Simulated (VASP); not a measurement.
# NdZrS2 (P-62m) in VASP: single point with PBE

Aim: the single point of NdZrS2 with PBE.

Program: VASP 6.6.1. These are calculated values, not measurements. Logs are shortened: lines on timing, memory, paths and dates and some standing lists are left out, and cuts for length are marked.

## 1. The cell of the first run

It takes space group P-62m (No. 189, hexagonal). The conventional cell has a = 8.907 Å, b = 8.907 Å, c = 7.040 Å, α = 90.00°, β = 90.00°, γ = 120.00°. Nd (site symmetry -6) has 3 S at 2.62 Å within 3.5 Å. Within 3.0 Å of Zr (site symmetry 3m) lie 1 Zr at 2.28 Å and 1 S at 2.38 Å. Within 3.1 Å of S (site symmetry -62m) lie 2 Zr at 2.38 Å. S (site symmetry m2m) has 2 Nd at 2.62 Å within 3.5 Å.

The cell was built from a structure type or drawn by symmetry, and may not be a known phase.

## 2. Single point, PBE

The input, INCAR:

```
SYSTEM = NdZrS2
ALGO     = Normal         ! electronic algorithm
EDIFF    = 1E-6           ! SCF threshold, eV
ENCUT    = 500            ! plane-wave cutoff, eV
GGA      = PE             ! functional
GGA_COMPAT= .False.      
ISIF     = 2              ! what is computed and relaxed
ISMEAR   = 0              ! smearing method
LASPH    = .True.         ! aspherical terms in the spheres
LCHARG   = .False.        ! write CHGCAR
LMAXMIX  = 6              ! l up to which the mixer works
LREAL    = .False.        ! projectors in reciprocal space
LWAVE    = .False.        ! write WAVECAR
NBANDS   = 45             ! bands
NELM     = 200            ! most SCF steps
PREC     = Accurate       ! precision mode
SIGMA    = 0.2            ! smearing width, eV
```

The input, KPOINTS:

```
k-points
0
Gamma
  3 3 3
  0 0 0
```

The input, POSCAR:

```
NdZrS2
1.0
    8.9068666438      0.0000000000      0.0000000000
   -4.4534333219      7.7135727817      0.0000000000
    0.0000000000      0.0000000000      7.0404906919
Nd Zr S
2 2 4
Direct
    0.3333333333      0.6666666667      0.0000000000
    0.6666666667      0.3333333333      0.0000000000
    0.0000000000      0.0000000000      0.6620400625
    0.0000000000      0.0000000000      0.3379599375
    0.0000000000      0.0000000000      0.0000000000
    0.5554269968      0.0000000000      0.0000000000
    0.0000000000      0.5554269968      0.0000000000
    0.4445730032      0.4445730032      0.0000000000
```

Potentials or basis: VASP PAW PBE potentials, release 64 (Nd_3, Zr_sv, S), 4f in core.

Command:

```sh
$ cat potpaw_PBE.64/Nd_3/POTCAR potpaw_PBE.64/Zr_sv/POTCAR potpaw_PBE.64/S/POTCAR > POTCAR
$ mpirun -np 1 vasp_std > vasp.out
```

OUTCAR:

```text
SYSTEM = NdZrS2
   EDIFF = 1E-6
   ENCUT = 500
   GGA = PE
   ISIF = 2
   ISMEAR = 0
   LASPH = .True.
   LREAL = .False.
   NELM = 200
   PREC = Accurate

 ion  position               nearest neighbor table
   1  0.333  0.667  0.000-   7 2.62   6 2.62   8 2.62
   2  0.667  0.333  0.000-   6 2.62   7 2.62   8 2.62
   3  0.000  0.000  0.662-   4 2.28   5 2.38
   4  0.000  0.000  0.338-   3 2.28   5 2.38
   5  0.000  0.000  0.000-   3 2.38   4 2.38
   6  0.555  0.000  0.000-   2 2.62   1 2.62
   7  0.000  0.555  0.000-   1 2.62   2 2.62
   8  0.445  0.445  0.000-   2 2.62   1 2.62

  LATTYP: Found a hexagonal cell.
 ALAT       =     8.9068666438
 C/A-ratio  =     0.7904565066

  Lattice vectors:

 A1 = (   8.9068666438,   0.0000000000,   0.0000000000)
 A2 = (  -4.4534333219,   7.7135727817,   0.0000000000)
 A3 = (   0.0000000000,   0.0000000000,   7.0404906919)

Analysis of symmetry for initial positions (statically):
=====================================================================
 Subroutine PRICEL returns:
 Original cell was already a primitive cell.

 Routine SETGRP: Setting up the symmetry group for a
 hexagonal supercell.

 Subroutine GETGRP returns: Found 12 space group operations
 (whereof 12 operations were pure point group operations)
 out of a pool of 24 trial point group operations.

The static configuration has the point symmetry D_3h.

Analysis of symmetry for dynamics (positions and initial velocities):
=====================================================================
 Subroutine PRICEL returns:
 Original cell was already a primitive cell.

 Routine SETGRP: Setting up the symmetry group for a
 hexagonal supercell.

 Subroutine GETGRP returns: Found 12 space group operations
 (whereof 12 operations were pure point group operations)
 out of a pool of 24 trial point group operations.

The dynamic configuration has the point symmetry D_3h.

 Subroutine INISYM returns: Found 12 space group operations
 (whereof 12 operations are pure point group operations),
 and found     1 'primitive' translations

----------------------------------------------------------------------------------------

                                     Primitive cell

  volume of cell :     483.7082

  direct lattice vectors                    reciprocal lattice vectors
     8.906866644  0.000000000  0.000000000     0.112272928  0.064820805  0.000000000
    -4.453433322  7.713572782  0.000000000     0.000000000  0.129641611  0.000000000
     0.000000000  0.000000000  7.040490692     0.000000000  0.000000000  0.142035555

  length of vectors
     8.906866644  8.906866644  7.040490692     0.129641611  0.129641611  0.142035555

  position of ions in fractional coordinates (direct lattice)
     0.333333333  0.666666667  0.000000000
     0.666666667  0.333333333  0.000000000
     0.000000000  0.000000000  0.662040062
     0.000000000  0.000000000  0.337959938
     0.000000000  0.000000000  0.000000000
     0.555426997  0.000000000  0.000000000
     0.000000000  0.555426997  0.000000000
     0.444573003  0.444573003  0.000000000

  ion indices of the primitive-cell ions
   primitive index   ion index
                 1           1
                 2           2
                 3           3
                 4           4
                 5           5
                 6           6
                 7           7
                 8           8

----------------------------------------------------------------------------------------

 KPOINTS: k-points

Automatic generation of k-mesh.
 Grid dimensions read from file:
 generate k-points for:    3    3    3

 Generating k-lattice:

  Cartesian coordinates                     Fractional coordinates (reciprocal lattice)
     0.037424309  0.021606935  0.000000000     0.333333333  0.000000000  0.000000000
     0.000000000  0.043213870  0.000000000     0.000000000  0.333333333  0.000000000
     0.000000000  0.000000000  0.047345185     0.000000000  0.000000000  0.333333333

  Length of vectors
     0.043213870  0.043213870  0.047345185

  Shift w.r.t. Gamma in fractional coordinates (k-lattice)
     0.000000000  0.000000000  0.000000000

 Subroutine IBZKPT returns following result:
 ===========================================

 Found      6 irreducible k-points:

 Following reciprocal coordinates:
            Coordinates               Weight
  0.000000  0.000000  0.000000      1.000000
  0.333333  0.000000  0.000000      6.000000
  0.333333  0.333333  0.000000      2.000000
  0.000000  0.000000  0.333333      2.000000
  0.333333  0.000000  0.333333     12.000000
  0.333333  0.333333  0.333333      4.000000
   k-points           NKPTS =      6   k-points in BZ     NKDIM =      6   number of bands    NBANDS=     45
   number of dos      NEDOS =    301   number of ions     NIONS =      8
   total plane-waves  NPLWV = 264600
   dimension x,y,z NGX =    70 NGY =   70 NGZ =   54
   dimension x,y,z NGXF=   140 NGYF=  140 NGZF=  108
   ions per type =               2   2   4
   NGX,Y,Z   is equivalent  to a cutoff of  13.07, 13.07, 12.75 a.u.
   NGXF,Y,Z  is equivalent  to a cutoff of  26.13, 26.13, 25.50 a.u.
 SYSTEM =  NdZrS2
   PREC   = accura    normal or accurate (medium, high low for compatibility)
   ISTART =      0    job   : 0-new  1-cont  2-samecut
   ICHARG =      2    charge: 1-file 2-atom 10-const
   ISPIN  =      1    spin polarized calculation?
   LNONCOLLINEAR =      F non collinear calculations
   LSORBIT =      F    spin-orbit coupling
   LASPH  =      T    aspherical Exc in radial PAW
   ENCUT  =  500.0 eV  36.75 Ry    6.06 a.u.  16.24 16.24 12.84*2*pi/ulx,y,z
   NELM   =    200;   NELMIN=  2; NELMDL= -5     # of ELM steps
   EDIFF  = 0.1E-05   stopping-criterion for ELM
   LREAL  =      F    real-space projection
   EDIFFG = 0.1E-04   stopping-criterion for IOM
   NSW    =      0    number of steps for IOM
   IBRION =     -1    ionic relax: 0-MD 1-quasi-New 2-CG
   NFREE  =      0    steps in history (QN), initial steepest desc. (CG)
   ISIF   =      2    stress and relaxation
   ISYM   =      2    0-nonsym 1-usesym 2-fastsym
   POTIM  = 0.5000    time-step for ionic-motion
   TEBEG  =    0.0;   TEEND  =   0.0 temperature during run
   PSTRESS=    0.0 pullay stress
   NELECT =      70.0000    total number of electrons
   NUPDOWN=      -1.0000    fix difference up-down
   EMIN   =  10.00;   EMAX   =-10.00  energy-range for DOS
   EFERMI =   0.00;   METHOD = LEGACY
   ISMEAR =     0;   SIGMA  =   0.20  broadening in eV -4-tet -1-fermi 0-gaus
   EFERMI_NEDOS =   21; number of points for ismear=-14 and -15
   IALGO  =     38    algorithm
   IMIX   =      4    mixing-type and parameters
     AMIX     =   0.40;   BMIX     =  1.00
     AMIX_MAG =   1.60;   BMIX_MAG =  1.00
  volume/ion in A,a.u.               =      60.46       408.03
  Fermi-wavevector in a.u.,A,eV,Ry     =   0.859501  1.624221 10.051193  0.738742
  Thomas-Fermi vector in A             =   1.976865
   LORBIT       =      0    0 simple, 1 ext, 2 COOP (PROOUT), +10 PAW based schemes
   GGA     = PE    functional components
   LHFCALC =     F    Hartree Fock is set to
   AEXX    =    0.0000 exact exchange contribution
   IVDW    =     0    specifies the selected vdW correction
   LEPSILON=     F    determine dielectric tensor
   LRPA    =     F    only Hartree local field effects (RPA)
 non-spin polarized calculation
 Gauss-broadening in eV      SIGMA  =   0.20
  energy-cutoff  :      500.00
  volume of cell :      483.71
 maximum number of plane-waves:     12326
 NGX is ok and might be reduce to    70
   NGX = 33   NGY = 33   NGZ = 25

 number of electron      70.0000003 magnetization

 Free energy of the ion-electron system (eV)
  ---------------------------------------------------
  ext. energy  EPLUGINS =         0.00000000
  ---------------------------------------------------
  free energy    TOTEN  =       -43.70544432 eV

  energy without entropy =      -43.58410989  energy(sigma->0) =      -43.64477710

 E-fermi :   0.1406     XC(G=0):  -5.7158

 val. band max:        0.0993863871   @ k =   0.0000   0.0000   0.0000
 cond. band min:       0.3034377663   @ k =   0.3333   0.0000   0.0000
 fundamental gap:      0.2040513792
 Fermi energy:         0.1405504735

 k-point     1 :       0.0000    0.0000    0.0000
  band No.  band energies     occupation
      1     -49.5790      2.00000
      2     -48.8883      2.00000
      3     -38.7277      2.00000
      4     -38.7258      2.00000
      5     -28.6751      2.00000
      6     -27.6530      2.00000
[... 37 lines left out ...]
     44       1.9609      0.00000
     45       1.9862      0.00000

 k-point     2 :       0.3333    0.0000    0.0000
  band No.  band energies     occupation
      1     -49.5790      2.00000
      2     -48.8883      2.00000
      3     -38.7273      2.00000
      4     -38.7262      2.00000
      5     -28.6751      2.00000
      6     -27.6530      2.00000
[... 37 lines left out ...]
     44       2.0026      0.00000
     45       2.2044      0.00000

 k-point     3 :       0.3333    0.3333    0.0000
  band No.  band energies     occupation
      1     -49.5790      2.00000
      2     -48.8883      2.00000
      3     -38.7267      2.00000
      4     -38.7267      2.00000
      5     -28.6751      2.00000
      6     -27.6530      2.00000
[... 37 lines left out ...]
     44       2.0565      0.00000
     45       2.2695      0.00000

 k-point     4 :       0.0000    0.0000    0.3333
  band No.  band energies     occupation
      1     -49.5788      2.00000
      2     -48.8886      2.00000
      3     -38.7277      2.00000
      4     -38.7258      2.00000
      5     -28.6633      2.00000
      6     -27.6527      2.00000
[... 37 lines left out ...]
     44       1.9583      0.00000
     45       2.1866      0.00000

 k-point     5 :       0.3333    0.0000    0.3333
  band No.  band energies     occupation
      1     -49.5788      2.00000
      2     -48.8886      2.00000
      3     -38.7273      2.00000
      4     -38.7262      2.00000
      5     -28.6633      2.00000
      6     -27.6527      2.00000
[... 37 lines left out ...]
     44       2.0189      0.00000
     45       2.4530      0.00000

 k-point     6 :       0.3333    0.3333    0.3333
  band No.  band energies     occupation
      1     -49.5788      2.00000
      2     -48.8886      2.00000
      3     -38.7267      2.00000
      4     -38.7267      2.00000
      5     -28.6633      2.00000
      6     -27.6527      2.00000
[... 37 lines left out ...]
     44       2.1519      0.00000
     45       2.1520      0.00000

------------------------ aborting loop because EDIFF is reached ----------------------------------------

  FORCE on cell =-STRESS in cart. coord.  units (eV):
  Direction    XX          YY          ZZ          XY          YZ          ZX
  --------------------------------------------------------------------------------------
  -------------------------------------------------------------------------------------
  Total        0.0171027      0.0171027      0.0749639      0.0000000      0.0000000      0.0000000
  in kB        0.0566491      0.0566491      0.2483013      0.0000000      0.0000000      0.0000000
  external PRESSURE =       0.1205332 kB  Pullay stress =       0.0000000 kB

 VOLUME and BASIS-vectors are now :
 -----------------------------------------------------------------------------
  energy-cutoff  :      500.00
  volume of cell :      483.71
      direct lattice vectors                 reciprocal lattice vectors
     8.906866644  0.000000000  0.000000000     0.112272928  0.064820805  0.000000000
    -4.453433322  7.713572782  0.000000000     0.000000000  0.129641611  0.000000000
     0.000000000  0.000000000  7.040490692     0.000000000  0.000000000  0.142035555

 POSITION                                       TOTAL-FORCE (eV/Angst)
 -----------------------------------------------------------------------------------
     -0.00000      5.14238      0.00000         0.000000      0.000000      0.000000
      4.45343      2.57119      0.00000        -0.000000      0.000000      0.000000
      0.00000      0.00000      4.66109         0.000000     -0.000000      0.101078
      0.00000      0.00000      2.37940         0.000000     -0.000000     -0.101078
      0.00000      0.00000      0.00000        -0.000000      0.000000      0.000000
      4.94711      0.00000      0.00000         0.002170     -0.000000      0.000000
     -2.47356      4.28433      0.00000        -0.001085      0.001879      0.000000
      1.97988      3.42925      0.00000        -0.001085     -0.001879      0.000000
 -----------------------------------------------------------------------------------
    total drift:                                0.000000      0.000000     -0.000000

  FREE ENERGIE OF THE ION-ELECTRON SYSTEM (eV)
  ---------------------------------------------------
  free  energy   TOTEN  =       -43.7054443161 eV

  energy  without entropy=      -43.5841098863  energy(sigma->0) =      -43.64477710
```

Wall time 3.1 min (1 thread of Intel Xeon Platinum 8488C (Sapphire Rapids), shared host); peak memory 0.59 GiB.

Results:

* Free energy: -43.7054 eV
* Pressure: 0.0 GPa
* Largest force: 0.101 eV/Å
* Band gap on the k mesh: 0.20 eV

Forces in eV/Å, atoms in the order of the input:
```
Nd   0.000  0.000  0.000
Nd   0.000  0.000  0.000
Zr   0.000  0.000  0.101
Zr   0.000  0.000 -0.101
S    0.000  0.000  0.000
S    0.002  0.000  0.000
S   -0.001  0.002  0.000
S   -0.001 -0.002  0.000
```

Caveat: spin-orbit coupling is left out, which moves the levels of the heavy elements; an odd mesh through Γ misses points on the zone boundary, where band edges can lie; the 4f electrons are frozen in the core, so they carry no moment and show no levels.
